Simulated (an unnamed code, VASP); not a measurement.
# Ru in VASP and in the unnamed code

POSCAR

```
Ru
1.0
    2.9222632810      0.0000000000      0.0000000000
   -1.4611316405      2.5307542379      0.0000000000
    0.0000000000      0.0000000000      4.2819000000
Ru
2
Direct
    0.3333333333      0.6666666667      0.2500000000
    0.6666666667      0.3333333333      0.7500000000
```

Contents of INCAR.step1:

```
PREC = Accurate
ENCUT = 520
ISMEAR = 0
SIGMA = 0.15
LREAL = F
LASPH = T
NELM = 60
NBANDS = 21
GGA = PE
ALGO = Normal
EDIFF = 1E-4
LWAVE = T
LCHARG = F
```

INCAR.step2

```
PREC = Accurate
ENCUT = 520
EDIFF = 1E-7
ISMEAR = 0
SIGMA = 0.15
LREAL = F
LASPH = T
NELM = 60
ALGO = Normal
ISIF = 2
LWAVE = F
LCHARG = F
METAGGA = R2SCAN
LMIXTAU = T
NBANDS = 21
ISTART = 1
```

KPOINTS

```
regular mesh
0
Gamma
  24 24 12
```

Input for the unnamed code:

```yaml
crystal:
  lattice:
    - [2.922263281, 0.0, 0.0]
    - [-1.4611316405, 2.5307542379, 0.0]
    - [0.0, 0.0, 4.2819]
  atoms:
    - { symbol: Ru, position: [0.3333333333, 0.6666666667, 0.25] }
    - { symbol: Ru, position: [0.6666666667, 0.3333333333, 0.75] }
basis:
  ecutwfc: 500
kpoints:
  mp_grid: { grid: [24, 24, 12] }
hamiltonian:
  xc: r2scan
scf:
  occupations: { method: gaussian, width: 0.15 }
output:
  forces: true
  stress: true
  eigenvalues: true
```

Change from the starting cell: strain +0.080 along x and y, +0.000 along z, atoms carried along.

Alike in both runs: task single point; functional r2SCAN; k mesh 24 × 24 × 12; occupations gaussian, width 0.15 eV; no spin polarisation.

```csv
,VASP,unnamed code
version,VASP 6.6.1,unnamed code
potentials or method,"VASP PAW PBE potentials, release 64 (Ru_pv)","scalar-relativistic, plane waves, PAW"
plane-wave cutoff (eV),520,500
valence electrons in the cell,28,32
```

```csv
,VASP,unnamed code,unnamed code less VASP
gap on the k mesh at the Fermi level (eV),none,none,-
pressure (GPa),-34.0,-34.6,-0.63
"traceless stress, the component that is largest in VASP (GPa)",10.53,10.40,-0.137
```

VASP's potentials were made for PBE, not for r2SCAN. A gap of «none» marks a metal or a gap that the smearing closes. Both programs put the cell under strong tension, so it lies far from rest at this level. The functional is the same, so the differences come from potentials, cutoffs and numerics. VASP's potentials hold 28 valence electrons a cell and the unnamed code's 32, so a difference there can come from the potentials and not from the codes.

Noted on VASP's run: the cell as given lies far from equilibrium.

How long it took:

- unnamed code: 29 s of wall time on 1 thread of an Intel Xeon Platinum 8259CL (Skylake/Cascade Lake), started by `dft run input.yaml --threads 1 --pin off --max-ram 2560MiB --backend cpu --events-out ev --progress --plain --runs-dir out`.

Each time is that of a single run on a shared host, so it is rough. A time includes anything else that the run computed. The unnamed code was a development build. These times show the scale of the cost.
